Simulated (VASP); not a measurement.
# YbAs2 (I4_1/amd) in VASP: single point with PBE

Aim: the single point of YbAs2 with PBE.

Everything below comes from runs of VASP 6.6.1. Logs are shortened: lines on timing, memory, paths and dates and some standing lists are left out, and cuts for length are marked.

### 1 The cell of the first run

Symmetry: I4_1/amd, No. 141, tetragonal system. Conventional cell: a = 4.169 Å, b = 4.169 Å, c = 13.755 Å, α = 90.00°, β = 90.00°, γ = 90.00°. As (site symmetry 2mm) has 3 As at 2.29 to 2.38 Å and 6 Yb at 3.10 to 3.16 Å within 3.2 Å. Yb (site symmetry -4m2) has 12 As at 3.10 to 3.16 Å and 8 Yb at 4.02 to 4.17 Å within 4.2 Å.

### 2 Single point, PBE

INCAR reads:

```
SYSTEM = YbAs2
PREC = Accurate
ENCUT = 520
EDIFF = 1E-6
ISMEAR = -1
SIGMA = 0.1
LREAL = .FALSE.
LASPH = .TRUE.
NELM = 100
ALGO = Normal
ISIF = 2
LWAVE = .FALSE.
LCHARG = .FALSE.
GGA = PE
NBANDS = 43
```

KPOINTS reads:

```
Automatic mesh
0
G
  6 6 6
  0 0 0
```

POSCAR reads:

```
YbAs2
1.0
    0.0000000000      4.1686250000      0.0000000000
    4.1686250000      0.0000000000      0.0000000000
    2.0843130000      2.0843130000     -6.8773570000
As Yb
4 2
Direct
    0.4167000000      0.4167000000      0.1666000000
    0.1667000000      0.6667000000      0.6666000000
    0.3333000000      0.8333000000      0.3334000000
    0.5833000000      0.5833000000      0.8334000000
    0.0000000000      0.0000000000      0.0000000000
    0.7500000000      0.2500000000      0.5000000000
```

Potentials or basis: VASP PAW PBE potentials, release 64 (As, Yb).

Launch:

```
$ cat potpaw_PBE.64/As/POTCAR potpaw_PBE.64/Yb/POTCAR > POTCAR
$ mpirun -np 1 vasp_std > vasp.out
```

OUTCAR:

```text
SYSTEM = YbAs2
   PREC = Accurate
   ENCUT = 520
   EDIFF = 1E-6
   ISMEAR = -1
   LREAL = .FALSE.
   LASPH = .TRUE.
   NELM = 100
   ISIF = 2
   GGA = PE

 ion  position               nearest neighbor table
   1  0.417  0.417  0.167-   4 2.29   3 2.38   3 2.38   6 3.10   6 3.10   5 3.16   5 3.16   5 3.16
                             5 3.16
   2  0.167  0.667  0.667-   3 2.29   4 2.38   4 2.38   5 3.10   5 3.10   6 3.16   6 3.16   6 3.16
                             6 3.16
   3  0.333  0.833  0.333-   2 2.29   1 2.38   1 2.38   5 3.10   5 3.10   6 3.16   6 3.16   6 3.16
                             6 3.16
   4  0.583  0.583  0.833-   1 2.29   2 2.38   2 2.38   6 3.10   6 3.10   5 3.16   5 3.16   5 3.16
                             5 3.16
   5  0.000  0.000  0.000-   2 3.10   3 3.10   3 3.10   2 3.10   4 3.16   1 3.16   1 3.16   1 3.16
                             4 3.16   4 3.16   1 3.16   4 3.16
   6  0.750  0.250  0.500-   1 3.10   4 3.10   4 3.10   1 3.10   3 3.16   2 3.16   2 3.16   3 3.16
                             2 3.16   3 3.16   3 3.16   2 3.16

  LATTYP: Found a body centered tetragonal cell.
 ALAT       =     4.1686250000
 C/A-ratio  =     3.2995805571

  Lattice vectors:

 A1 = (  -2.0843130000,   2.0843120000,   6.8773570000)
 A2 = (   2.0843120000,  -2.0843130000,   6.8773570000)
 A3 = (   2.0843130000,   2.0843130000,  -6.8773570000)

Analysis of symmetry for initial positions (statically):
=====================================================================
 Subroutine PRICEL returns:
 Original cell was already a primitive cell.

 Routine SETGRP: Setting up the symmetry group for a
 body centered tetragonal supercell.

 Subroutine GETGRP returns: Found 16 space group operations
 (whereof  8 operations were pure point group operations)
 out of a pool of 16 trial point group operations.

The static configuration has the point symmetry D_2d.
 The point group associated with its full space group is D_4h.

Analysis of symmetry for dynamics (positions and initial velocities):
=====================================================================
 Subroutine PRICEL returns:
 Original cell was already a primitive cell.

 Routine SETGRP: Setting up the symmetry group for a
 body centered tetragonal supercell.

 Subroutine GETGRP returns: Found 16 space group operations
 (whereof  8 operations were pure point group operations)
 out of a pool of 16 trial point group operations.

The dynamic configuration has the point symmetry D_2d.
 The point group associated with its full space group is D_4h.

 Subroutine INISYM returns: Found 16 space group operations
 (whereof  8 operations are pure point group operations),
 and found     1 'primitive' translations

----------------------------------------------------------------------------------------

                                     Primitive cell

  volume of cell :     119.5108

  direct lattice vectors                    reciprocal lattice vectors
     0.000000000  4.168625000  0.000000000     0.000000000  0.239887253  0.072702365
     4.168625000  0.000000000  0.000000000     0.239887253  0.000000000  0.072702365
     2.084313000  2.084313000 -6.877357000     0.000000000  0.000000000 -0.145404695

  length of vectors
     4.168625000  4.168625000  7.482430131     0.250662179  0.250662179  0.145404695

  position of ions in fractional coordinates (direct lattice)
     0.416700000  0.416700000  0.166600000
     0.166700000  0.666700000  0.666600000
     0.333300000  0.833300000  0.333400000
     0.583300000  0.583300000  0.833400000
     0.000000000  0.000000000  0.000000000
     0.750000000  0.250000000  0.500000000

  ion indices of the primitive-cell ions
   primitive index   ion index
                 1           1
                 2           2
                 3           3
                 4           4
                 5           5
                 6           6

----------------------------------------------------------------------------------------

 KPOINTS: Automatic mesh

Automatic generation of k-mesh.
 Grid dimensions read from file:
 generate k-points for:    6    6    6

 Generating k-lattice:

  Cartesian coordinates                     Fractional coordinates (reciprocal lattice)
     0.000000000  0.039981209  0.012117061     0.166666667  0.000000000  0.000000000
     0.039981209  0.000000000  0.012117061     0.000000000  0.166666667  0.000000000
     0.000000000  0.000000000 -0.024234116     0.000000000  0.000000000  0.166666667

  Length of vectors
     0.041777030  0.041777030  0.024234116

  Shift w.r.t. Gamma in fractional coordinates (k-lattice)
     0.000000000  0.000000000  0.000000000

 Subroutine IBZKPT returns following result:
 ===========================================

 Found     30 irreducible k-points:

 Following reciprocal coordinates:
            Coordinates               Weight
  0.000000  0.000000  0.000000      1.000000
  0.166667  0.000000  0.000000      8.000000
  0.333333  0.000000  0.000000      8.000000
  0.500000  0.000000  0.000000      4.000000
  0.166667  0.166667  0.000000      8.000000
  0.333333  0.166667  0.000000     16.000000
[... 16 lines left out ...]
 -0.333333 -0.333333  0.166667      4.000000
 -0.166667 -0.333333  0.166667     16.000000
 [... further k-points ...]
   k-points           NKPTS =     30   k-points in BZ     NKDIM =     30   number of bands    NBANDS=     43
   number of dos      NEDOS =    301   number of ions     NIONS =      6
   total plane-waves  NPLWV =  57344
   dimension x,y,z NGX =    32 NGY =   32 NGZ =   56
   dimension x,y,z NGXF=    64 NGYF=   64 NGZF=  112
   ions per type =               4   2
   NGX,Y,Z   is equivalent  to a cutoff of  12.76, 12.76, 12.44 a.u.
   NGXF,Y,Z  is equivalent  to a cutoff of  25.52, 25.52, 24.88 a.u.
 SYSTEM =  YbAs2
   PREC   = accura    normal or accurate (medium, high low for compatibility)
   ISTART =      0    job   : 0-new  1-cont  2-samecut
   ICHARG =      2    charge: 1-file 2-atom 10-const
   ISPIN  =      1    spin polarized calculation?
   LNONCOLLINEAR =      F non collinear calculations
   LSORBIT =      F    spin-orbit coupling
   LASPH  =      T    aspherical Exc in radial PAW
   ENCUT  =  520.0 eV  38.22 Ry    6.18 a.u.   7.75  7.75 13.91*2*pi/ulx,y,z
   NELM   =    100;   NELMIN=  2; NELMDL= -5     # of ELM steps
   EDIFF  = 0.1E-05   stopping-criterion for ELM
   LREAL  =      F    real-space projection
   EDIFFG = 0.1E-04   stopping-criterion for IOM
   NSW    =      0    number of steps for IOM
   IBRION =     -1    ionic relax: 0-MD 1-quasi-New 2-CG
   NFREE  =      0    steps in history (QN), initial steepest desc. (CG)
   ISIF   =      2    stress and relaxation
   ISYM   =      2    0-nonsym 1-usesym 2-fastsym
   POTIM  = 0.5000    time-step for ionic-motion
   TEBEG  =    0.0;   TEEND  =   0.0 temperature during run
   PSTRESS=    0.0 pullay stress
   NELECT =      68.0000    total number of electrons
   NUPDOWN=      -1.0000    fix difference up-down
   EMIN   =  10.00;   EMAX   =-10.00  energy-range for DOS
   EFERMI =   0.00;   METHOD = LEGACY
   ISMEAR =    -1;   SIGMA  =   0.10  broadening in eV -4-tet -1-fermi 0-gaus
   EFERMI_NEDOS =   21; number of points for ismear=-14 and -15
   IALGO  =     38    algorithm
   IMIX   =      4    mixing-type and parameters
     AMIX     =   0.40;   BMIX     =  1.00
     AMIX_MAG =   1.60;   BMIX_MAG =  1.00
  volume/ion in A,a.u.               =      19.92       134.42
  Fermi-wavevector in a.u.,A,eV,Ry     =   1.356570  2.563545 25.038542  1.840281
  Thomas-Fermi vector in A             =   2.483562
   LORBIT       =      0    0 simple, 1 ext, 2 COOP (PROOUT), +10 PAW based schemes
   GGA     = PE    functional components
   LHFCALC =     F    Hartree Fock is set to
   AEXX    =    0.0000 exact exchange contribution
   IVDW    =     0    specifies the selected vdW correction
   LEPSILON=     F    determine dielectric tensor
   LRPA    =     F    only Hartree local field effects (RPA)
 non-spin polarized calculation
  energy-cutoff  :      520.00
  volume of cell :      119.51
 maximum number of plane-waves:      3236
   NGX = 15   NGY = 15   NGZ = 27

 number of electron      67.9999994 magnetization

 Free energy of the ion-electron system (eV)
  ---------------------------------------------------
  ext. energy  EPLUGINS =         0.00000000
  ---------------------------------------------------
  free energy    TOTEN  =       -27.11029533 eV

  energy without entropy =      -26.98510421  energy(sigma->0) =      -27.04769977

 E-fermi :   6.0809     XC(G=0): -10.9982

 val. band max:        6.0713538710   @ k =  -0.1667   0.1667   0.0000
 cond. band min:       6.1011181737   @ k =   0.0000   0.0000   0.3333
 fundamental gap:      0.0297643027
 Fermi energy:         6.0808691565

 k-point     1 :       0.0000    0.0000    0.0000
  band No.  band energies     occupation
      1     -45.8389      2.00000
      2     -45.8352      2.00000
      3     -18.3191      2.00000
      4     -18.1956      2.00000
      5     -18.1956      2.00000
      6     -18.1901      2.00000
[... 35 lines left out ...]
     42       9.0316      0.00000
     43       9.5121      0.00000

 k-point     2 :       0.1667    0.0000    0.0000
  band No.  band energies     occupation
      1     -45.8384      2.00000
      2     -45.8351      2.00000
      3     -18.3081      2.00000
      4     -18.2224      2.00000
      5     -18.2107      2.00000
      6     -18.1955      2.00000
[... 35 lines left out ...]
     42       9.5742      0.00000
     43      10.0482      0.00000

 k-point     3 :       0.3333    0.0000    0.0000
  band No.  band energies     occupation
      1     -45.8374      2.00000
      2     -45.8350      2.00000
      3     -18.2907      2.00000
      4     -18.2745      2.00000
      5     -18.2393      2.00000
      6     -18.1932      2.00000
[... 919 lines left out ...]
      6     -18.2374      2.00000
[... 35 lines left out ...]
     42       9.8326      0.00000
     43      10.4730      0.00000

 k-point    24 :      -0.1667   -0.3333    0.1667
  band No.  band energies     occupation
      1     -45.8364      2.00000
      2     -45.8355      2.00000
      3     -18.2860      2.00000
      4     -18.2605      2.00000
      5     -18.2268      2.00000
      6     -18.2208      2.00000
[... 35 lines left out ...]
     42       9.7542      0.00000
     43      10.3985      0.00000

 [... further k-points ...]

------------------------ aborting loop because EDIFF is reached ----------------------------------------

  FORCE on cell =-STRESS in cart. coord.  units (eV):
  Direction    XX          YY          ZZ          XY          YZ          ZX
  --------------------------------------------------------------------------------------
  -------------------------------------------------------------------------------------
  Total        8.1202804      8.1202804     22.9349281      0.0000000     -0.0000017     -0.0000017
  in kB      108.8615164    108.8615164    307.4685779      0.0000000     -0.0000224     -0.0000224
  external PRESSURE =     175.0638703 kB  Pullay stress =       0.0000000 kB

 VOLUME and BASIS-vectors are now :
 -----------------------------------------------------------------------------
  energy-cutoff  :      520.00
  volume of cell :      119.51
      direct lattice vectors                 reciprocal lattice vectors
     0.000000000  4.168625000  0.000000000     0.000000000  0.239887253  0.072702365
     4.168625000  0.000000000  0.000000000     0.239887253  0.000000000  0.072702365
     2.084313000  2.084313000 -6.877357000     0.000000000  0.000000000 -0.145404695

 POSITION                                       TOTAL-FORCE (eV/Angst)
 -----------------------------------------------------------------------------------
      2.08431      2.08431     -1.14577         0.000000      0.000000     -1.325667
      4.16863      2.08431     -4.58445         0.000000      0.000000     -1.325667
      4.16863      2.08431     -2.29291        -0.000000     -0.000000      1.325667
      4.16863      4.16863     -5.73159        -0.000000     -0.000000      1.325667
      0.00000      0.00000      0.00000        -0.000000     -0.000000     -0.000000
      2.08431      4.16863     -3.43868         0.000000      0.000000     -0.000000
 -----------------------------------------------------------------------------------
    total drift:                               -0.000000     -0.000000     -0.000000

  FREE ENERGIE OF THE ION-ELECTRON SYSTEM (eV)
  ---------------------------------------------------
  free  energy   TOTEN  =       -27.1102953282 eV

  energy  without entropy=      -26.9851042091  energy(sigma->0) =      -27.04769977
```

It took 7.4 min on 1 thread of AMD EPYC 7R13 (Zen 3), shared host; peak memory 0.29 GiB.

What came out:

```
Free energy            : -27.1103 eV
Pressure               : 17.5 GPa
Largest force          : 1.326 eV/Å
Band gap on the k mesh : zero (bands 34 and 35 overlap by 0.51 eV)
```

Forces in eV/Å, atoms in the order of the input:
```
As   0.000  0.000 -1.326
As   0.000  0.000 -1.326
As   0.000  0.000  1.326
As   0.000  0.000  1.326
Yb   0.000  0.000  0.000
Yb   0.000  0.000  0.000
```

Caveat: the stress differs along the axes, from 11 to 31 GPa; spin-orbit coupling is left out, which moves the levels of the heavy elements; forces of over 1 eV/Å act on the atoms, so gaps and moduli don't describe the material at rest. Spin polarisation is off, so any magnetic state and its effect on volume and gap are missing.

The gap in the log of VASP goes by the Fermi energy; the results here count the filled bands.